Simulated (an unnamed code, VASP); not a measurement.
## Two plane-wave programs on W16F

```
W F
1.0
     6.32000    0.00000    0.00000
     0.00000    6.32000    0.00000
     0.00000    0.00000    6.32000
W F
16 1
Direct
  0.97055 0.97870 0.99906
  0.52967 0.97867 0.99907
  0.99906 0.50249 0.99904
  0.99881 0.99740 0.49905
  0.25009 0.26992 0.27853
  0.50113 0.50248 0.99904
  0.50139 0.99739 0.49906
  0.75009 0.25129 0.25032
  0.99523 0.50368 0.49902
  0.25010 0.74619 0.25008
  0.25009 0.27007 0.71944
  0.50496 0.50368 0.49902
  0.75010 0.74499 0.25392
  0.75009 0.25129 0.74775
  0.25010 0.74618 0.74800
  0.75010 0.74500 0.74416
  0.25012 0.12432 0.99895
```

Alike in both runs: functional LDA; k mesh 3 × 3 × 3; occupations gaussian, width 0.05 eV; no spin polarisation.

The unnamed code relaxed the structure, and its values are those at the end. VASP's run is a single point on that final structure, the one shown.

```csv
,VASP,unnamed code
version,VASP 6.6.1,unnamed code
potentials or method,"VASP PAW LDA potentials, release 64 (W_sv, F)","scalar-relativistic, plane waves, PAW"
plane-wave cutoff (eV),520,420
valence electrons in the cell,231,231
```

VASP gave:

```
rms of the force components (eV/Å) : 0.033
```

Question: Which values does the unnamed code return?

Answer: rms of the force components (eV/Å): 0.006.

LDA's correlation is that of Perdew and Zunger in VASP and of Perdew and Wang (1992) in the unnamed code.

Spin-orbit coupling is off throughout.

Time and hardware:

|  | unnamed code | VASP |
| --- | --- | --- |
| wall time | 61 s | not given |
| run on | 4 threads | 1 core |
| processor | Intel Xeon Platinum 8488C (Sapphire Rapids) | AMD EPYC 7R13 (Zen 3) |
| launch command | `dft run input.yaml --threads 4 --pin off --max-ram 10240MiB --backend cpu --events-out ev --progress --plain --runs-dir out` | `mpirun -np 1 vasp_std > vasp.out` |

Each run was timed once on a host shared with other jobs, which can slow it. The unnamed code's time covers its whole relaxation, of 6 steps. The unnamed code was a development build.
